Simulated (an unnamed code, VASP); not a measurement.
## Two plane-wave programs on Al2Cu

```
Al Cu
1.0
     4.05248    0.00000    0.00000
     0.00000    4.05248    0.00000
     0.00000    0.00000    2.81145
Al Cu
2 1
Direct
  0.50000 0.00000 0.50000
  0.00000 0.50000 0.50000
  0.00000 0.00000 0.00000
```

Alike in both runs: functional LDA; k mesh 14 × 14 × 20; occupations fermi-dirac, width 0.15 eV; no spin polarisation.

The unnamed code relaxed the structure, and its values are those at the end. VASP's run is a single point on that final structure, the one shown.

|  | VASP | unnamed code |
| --- | --- | --- |
| version | VASP 6.6.1 | unnamed code |
| potentials or method | VASP PAW LDA potentials, release 64 (Al, Cu) | scalar-relativistic, plane waves, PAW |
| plane-wave cutoff (eV) | 520 | 420 |
| valence electrons in the cell | 17 | 25 |

|  | VASP | unnamed code | unnamed code less VASP |
| --- | --- | --- | --- |
| gap on the k mesh at the Fermi level (eV) | none | none | - |
| pressure (GPa) | 0.3 | 0.0 | -0.34 |

The unnamed code warns that its potentials were made for another functional, while VASP's fit it. LDA's correlation is that of Perdew and Zunger in VASP and of Perdew and Wang (1992) in the unnamed code. A gap of «none» marks a metal or a gap that the smearing closes. VASP's potentials hold 17 valence electrons a cell and the unnamed code's 25, so a difference there can come from the potentials and not from the codes.

How long it took:

|  | unnamed code | VASP |
| --- | --- | --- |
| wall time | 18 s | not given |
| run on | 4 threads | 1 core |
| processor | Arm Neoverse V2 | Intel Xeon 8259CL |
| launch command | `dft run input.yaml --threads 4 --pin off --max-ram 10240MiB --backend cpu --events-out ev --progress --plain --runs-dir out` | `mpirun -np 1 vasp_std > vasp.out` |

Each time is that of a single run on a shared host, so it is rough. The unnamed code's time covers its whole relaxation, of 4 steps. The unnamed code was a development build. These times show the scale of the cost.
